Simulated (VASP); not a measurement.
A run of VASP 6.6.1 is set up as follows.

The input INCAR:

```
PREC     = Accurate       # precision mode
ENCUT    = 600            # plane-wave cutoff, eV
EDIFF    = 1E-6           # SCF threshold, eV
ISMEAR   = -1             # smearing method
SIGMA    = 0.05           # smearing width, eV
LREAL    = False          # projectors in reciprocal space
LASPH    = True           # aspherical terms in the spheres
NELM     = 80             # most SCF steps
ALGO     = Fast           # electronic algorithm
ISIF     = 3              # what is computed and relaxed
LWAVE    = False          # write WAVECAR
LCHARG   = False          # write CHGCAR
GGA      = PS             # functional
IBRION   = 2              # ionic algorithm
NSW      = 60             # ionic steps
EDIFFG   = -0.01          # ionic threshold
PSTRESS  = 20.0
```

The input KPOINTS:

```
regular mesh
0
Gamma
  10 10 10
```

Contents of POSCAR:

```
Ag
1.0
    1.4730471633      0.8504641763      7.2046500000
   -1.4730471633      0.8504641763      7.2046500000
    0.0000000000     -1.7009283525      7.2046500000
Ag
3
Direct
    0.2222810000      0.2222810000      0.2222810000
    0.7777190000      0.7777190000      0.7777190000
    0.0000000000      0.0000000000      0.0000000000
```

Potentials or basis: VASP PAW PBE potentials, release 64 (Ag).

Command:

```console
$ cat potpaw_PBE.64/Ag/POTCAR > POTCAR
$ mpirun -np 1 vasp_std > vasp.out
```

Problem. Predict the space group after relaxing (to 0.1 Å).

Solution. R-3m (No. 166).

Problem. What does it give for the relaxed cell?

Solution. a = 7.145 Å, b = 7.145 Å, c = 7.145 Å, α = 23.09°, β = 23.09°, γ = 23.09°.

The path:
| step | energy change (eV) | largest force (eV/Å) | pressure (GPa) | volume (Å³) |
| --- | --- | --- | --- | --- |
| 1 | 0.0000 | 0.0020 | -7.29 | 54.15 |
| 2 | 0.0152 | 0.0144 | 11.15 | 46.36 |
| 3 | -0.0980 | 0.0063 | 1.86 | 49.26 |
| 4 | -0.0968 | 0.0064 | 2.17 | 49.17 |
| 5 | -0.0984 | 0.0035 | 1.90 | 49.29 |
| 6 | -0.0985 | 0.0036 | 1.86 | 49.30 |
| 7 | -0.0980 | 0.0008 | 2.06 | 49.25 |

Caveat: the cell is relaxed towards a set pressure, so the run minimises the enthalpy, not the energy; the PAW data sets were made with another functional, which shifts forces and pressure a little.

Cost: the PBEsol cell relaxation behind this (3 atoms in its input) took 49 min of wall time on one MPI rank of Intel Xeon Platinum 8259CL (Skylake/Cascade Lake). The host was shared, so the time is rough.
